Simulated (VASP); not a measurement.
# Ti12H (a cell with a defect) in VASP: single point with PBE+D3(BJ)

Aim: the single point of Ti12H (a cell with a defect) with PBE+D3(BJ).

Everything below comes from runs of VASP 6.6.1. Logs are shortened: lines on timing, memory, paths and dates and some standing lists are left out, and cuts for length are marked.

## (1) The cell of the first run

The cell holds a defect, 13 atoms: a = 5.900 Å, b = 8.850 Å, c = 4.685 Å, α = 90.00°, β = 90.00°, γ = 120.00°.

## (2) Single point, PBE+D3(BJ)

INCAR

```
PREC     = Accurate       # precision mode
ENCUT    = 520            # plane-wave cutoff, eV
EDIFF    = 1E-7           # SCF threshold, eV
ISMEAR   = 0              # smearing method
SIGMA    = 0.05           # smearing width, eV
LREAL    = False          # projectors in reciprocal space
LASPH    = True           # aspherical terms in the spheres
NELM     = 100            # most SCF steps
ALGO     = Normal         # electronic algorithm
ISIF     = 2              # what is computed and relaxed
LWAVE    = False          # write WAVECAR
LCHARG   = False          # write CHGCAR
GGA      = PE             # functional
IVDW     = 12             # dispersion correction
NBANDS   = 84             # bands
```

KPOINTS

```
regular mesh
0
Gamma
  3 2 4
```

POSCAR

```
Ti12H
1.0
    5.9000000000      0.0000000000      0.0000000000
   -4.4250000000      7.6643250000      0.0000000000
    0.0000000000      0.0000000000      4.6846000000
Ti H
12 1
Direct
    0.0009461020      0.0002707349     -0.0046112795
    0.1635961498      0.2190588212      0.4994983563
    0.0054286435      0.3311708467     -0.0012387397
    0.1740447522      0.5583200086      0.5042483883
    0.0030772037      0.6709081361      0.0045397686
    0.1671582856      0.8897739853      0.5031945097
    0.4991844630     -0.0006505465     -0.0031718823
    0.6631535045      0.2180980060      0.4955091150
    0.4923776017      0.3308087796     -0.0043794561
    0.6610495741      0.5579049688      0.5007362422
    0.5027447760      0.6700574415      0.0002096230
    0.6653502560      0.8888371774      0.5045337916
    0.8327942667      0.4447284007      0.2498567647
```

Potentials or basis: VASP PAW PBE potentials, release 64 (Ti_sv, H).

The run is started by

```sh
cat potpaw_PBE.64/Ti_sv/POTCAR potpaw_PBE.64/H/POTCAR > POTCAR
mpirun -np 1 vasp_std > vasp.out
```

OUTCAR:

```text
PREC = Accurate
   ENCUT = 520
   EDIFF = 1E-7
   ISMEAR = 0
   LREAL = False
   LASPH = True
   NELM = 100
   ISIF = 2
   GGA = PE
   IVDW = 12
 IVDW          = 12

 ion  position               nearest neighbor table
   1  0.001  0.000  0.995-   6 2.86   2 2.87  12 2.87   2 2.90   9 2.91   3 2.92
   2  0.164  0.219  0.499-   1 2.87   9 2.87   3 2.87   3 2.88   1 2.90   9 2.90
   3  0.005  0.331  0.999-   2 2.87   9 2.87   2 2.88   4 2.90   8 2.91   1 2.92
   4  0.174  0.558  0.504-  11 2.87  10 2.88  11 2.90   3 2.90  12 2.91   5 2.91   5 2.92
   5  0.003  0.671  0.005-   6 2.88   6 2.89  10 2.91   4 2.91   4 2.92   7 2.92
   6  0.167  0.890  0.503-   1 2.86   7 2.87   5 2.88   5 2.89   8 2.92   7 2.92
   7  0.499  0.999  0.997-  12 2.86   6 2.87   8 2.88   8 2.89   6 2.92   5 2.92
   8  0.663  0.218  0.496-   7 2.88   7 2.89   3 2.91   9 2.92   9 2.92   6 2.92  12 2.92
   9  0.492  0.331  0.996-   2 2.87   3 2.87   2 2.90  10 2.90   1 2.91   8 2.92   8 2.92
  10  0.661  0.558  0.501-  11 2.87   4 2.88  11 2.88   9 2.90   5 2.91  12 2.92
  11  0.503  0.670  0.000-  12 2.86   4 2.87  10 2.87  10 2.88  12 2.90   4 2.90
  12  0.665  0.889  0.505-   7 2.86  11 2.86   1 2.87  11 2.90   4 2.91  10 2.92   8 2.92
  13  0.833  0.445  0.250-

  LATTYP: Found a simple monoclinic cell.
 ALAT       =     5.9000000000
 B/A-ratio  =     0.7940000000
 C/A-ratio  =     1.3228756849
 COS(beta)  =    -0.1889822323

  Lattice vectors:

 A1 = (   5.9000000000,   0.0000000000,   0.0000000000)
 A2 = (   0.0000000000,   0.0000000000,   4.6846000000)
 A3 = (  -1.4750000000,  -7.6643250000,   0.0000000000)

Analysis of symmetry for initial positions (statically):
=====================================================================
 Subroutine PRICEL returns:
 Original cell was already a primitive cell.

 Routine SETGRP: Setting up the symmetry group for a
 simple monoclinic supercell.

 Subroutine GETGRP returns: Found  1 space group operations
 (whereof  1 operations were pure point group operations)
 out of a pool of  4 trial point group operations.

The static configuration has the point symmetry C_1 .

Analysis of symmetry for dynamics (positions and initial velocities):
=====================================================================
 Subroutine PRICEL returns:
 Original cell was already a primitive cell.

 Routine SETGRP: Setting up the symmetry group for a
 simple monoclinic supercell.

[... 147 lines left out ...]
   EMIN   =  10.00;   EMAX   =-10.00  energy-range for DOS
   EFERMI =   0.00;   METHOD = LEGACY
   ISMEAR =     0;   SIGMA  =   0.05  broadening in eV -4-tet -1-fermi 0-gaus
   EFERMI_NEDOS =   21; number of points for ismear=-14 and -15
   IALGO  =     38    algorithm
   IMIX   =      4    mixing-type and parameters
     AMIX     =   0.40;   BMIX     =  1.00
     AMIX_MAG =   1.60;   BMIX_MAG =  1.00
  volume/ion in A,a.u.               =      16.30       109.96
  Fermi-wavevector in a.u.,A,eV,Ry     =   1.442773  2.726446 28.321806  2.081594
  Thomas-Fermi vector in A             =   2.561256
   LORBIT       =      0    0 simple, 1 ext, 2 COOP (PROOUT), +10 PAW based schemes
   GGA     = PE    functional components
   LHFCALC =     F    Hartree Fock is set to
   AEXX    =    0.0000 exact exchange contribution
   IVDW    =    12    specifies the selected vdW correction
   LEPSILON=     F    determine dielectric tensor
   LRPA    =     F    only Hartree local field effects (RPA)
 non-spin polarized calculation
 Gauss-broadening in eV      SIGMA  =   0.05
  energy-cutoff  :      520.00
  volume of cell :      211.84
 maximum number of plane-waves:      5706
 NGX is ok and might be reduce to    48

 number of electron     145.0000000 magnetization

 Free energy of the ion-electron system (eV)
  ---------------------------------------------------
  ext. energy  EPLUGINS =         0.00000000
  ---------------------------------------------------
  free energy    TOTEN  =       -97.76923799 eV

  energy without entropy =      -97.74626836  energy(sigma->0) =      -97.75775318

 E-fermi :   8.2903     XC(G=0): -11.4759

 val. band max:        8.2870558729   @ k =   0.0000   0.0000   0.5000
 cond. band min:       8.3023418724   @ k =   0.3333   0.5000   0.5000
 fundamental gap:      0.0152859995
 Fermi energy:         8.2902664700

 k-point     1 :       0.0000    0.0000    0.0000
  band No.  band energies     occupation
      1     -48.6331      2.00000
      2     -48.5698      2.00000
      3     -48.5425      2.00000
      4     -48.5404      2.00000
      5     -48.5293      2.00000
      6     -48.5226      2.00000
[... 1207 lines left out ...]
     83       8.7489      0.00000
     84       8.7539      0.00000

------------------------ aborting loop because EDIFF is reached ----------------------------------------

 Edisp (eV)   -7.28487

 E8    (eV) :    -3.4268

  FORCE on cell =-STRESS in cart. coord.  units (eV):
  Direction    XX          YY          ZZ          XY          YZ          ZX
  --------------------------------------------------------------------------------------
  -------------------------------------------------------------------------------------
  Total      -8.95438    -9.05607    -8.60600    -0.25698     0.28737     0.04688
  in kB     -67.72482   -68.49392   -65.08989    -1.94362     2.17344     0.35454
  external pressure =      -67.10 kB  Pullay stress =        0.00 kB

 VOLUME and BASIS-vectors are now :
 -----------------------------------------------------------------------------
  energy-cutoff  :      520.00
  volume of cell :      211.84
      direct lattice vectors                 reciprocal lattice vectors
     5.900000000  0.000000000  0.000000000     0.169491525  0.097855976  0.000000000
    -4.425000000  7.664325000  0.000000000     0.000000000  0.130474634  0.000000000
     0.000000000  0.000000000  4.684600000     0.000000000  0.000000000  0.213465397

 POSITION                                       TOTAL-FORCE (eV/Angst)
 -----------------------------------------------------------------------------------
      0.00438      0.00208      4.66300        -0.000481     -0.003578     -0.010101
     -0.00412      1.67894      2.33995         0.003073     -0.006379      0.002247
     -1.43340      2.53820      4.67880         0.006797     -0.000037     -0.008736
     -1.44370      4.27915      2.36220         0.005771      0.002240      0.018714
     -2.95061      5.14206      0.02127         0.003386     -0.003441     -0.000027
     -2.95102      6.81952      2.35727        -0.003744     -0.004210      0.016839
     -1.47693      7.65934      4.66974         0.003072      0.003014     -0.017040
      2.94752      1.67157      2.32126        -0.002738      0.009090     -0.004212
      1.44120      2.53543      4.66408        -0.008624     -0.004284     -0.022653
      1.43146      4.27596      2.34575        -0.012876      0.002397      0.015717
      0.00119      5.13554      0.00098        -0.002614      0.006075     -0.001404
     -0.00754      6.81234      2.36354         0.001687      0.003189      0.009565
      2.94556      3.40854      1.17048         0.007291     -0.004077      0.001092
 -----------------------------------------------------------------------------------
    total drift:                               -0.000379      0.000084     -0.000077

  FREE ENERGIE OF THE ION-ELECTRON SYSTEM (eV)
  ---------------------------------------------------
  free  energy   TOTEN  =      -105.0541049541 eV

  energy  without entropy=     -105.0311353247  energy(sigma->0) =     -105.04262014
```

OSZICAR:

```text
N       E                     dE             d eps       ncg     rms          rms(c)
DAV:   1     0.216898450985E+04    0.21690E+04   -0.71534E+04  2352   0.215E+03
DAV:   2     0.209683875109E+03   -0.19593E+04   -0.19305E+04  2352   0.688E+02
DAV:   3    -0.561013556813E+02   -0.26579E+03   -0.25399E+03  3456   0.217E+02
[... 17 lines left out ...]
DAV:  21    -0.977692374681E+02   -0.13862E-06   -0.75755E-07  2576   0.780E-03    0.139E-03
DAV:  22    -0.977692376954E+02   -0.22729E-06   -0.16446E-07  1736   0.402E-03    0.698E-04
DAV:  23    -0.977692378243E+02   -0.12895E-06   -0.82837E-08  1624   0.255E-03    0.602E-04
DAV:  24    -0.977692379485E+02   -0.12419E-06   -0.47991E-08  1568   0.194E-03    0.356E-04
DAV:  25    -0.977692379916E+02   -0.43023E-07   -0.22613E-08  1504   0.106E-03
   1 F= -.10505410E+03 E0= -.10504262E+03  d E =-.229696E-01
```

It took 12 min on 1 thread of Intel Xeon 8481C, shared host; peak memory 0.42 GiB.

Results:

* Free energy: -105.0541 eV
* Pressure: -6.7 GPa
* Largest force: 0.025 eV/Å
* Band gap on the k mesh: zero (an odd number of electrons rules out a gap without spin polarisation)
* Dispersion energy per atom: -0.560 eV

Forces in eV/Å, atoms in the order of the input:
```
Ti   0.000 -0.004 -0.010
Ti   0.003 -0.006  0.002
Ti   0.007  0.000 -0.009
Ti   0.006  0.002  0.019
Ti   0.003 -0.003  0.000
Ti  -0.004 -0.004  0.017
Ti   0.003  0.003 -0.017
Ti  -0.003  0.009 -0.004
Ti  -0.009 -0.004 -0.023
Ti  -0.013  0.002  0.016
Ti  -0.003  0.006 -0.001
Ti   0.002  0.003  0.010
H    0.007 -0.004  0.001
```

Levels at points of the mesh, in eV from the Fermi level:
```tsv
k point	band 70	band 71	band 72	band 73	band 74	band 75
(0.00, 0.00, 0.00)	-0.63	0.08	0.27	0.38	0.46	0.48
(0.00, 0.50, 0.00)	-0.35	-0.16	-0.02	0.09	0.28	0.34
(0.00, 0.00, 0.50)	-0.63	-0.34	-0.05	0.00	0.06	0.08
(0.00, 0.50, 0.50)	-0.43	-0.34	-0.31	-0.15	-0.03	0.07
```

Caveat: the k points lie up to 0.41 Å⁻¹ apart, too coarse for converged energies and pressures of a metal.
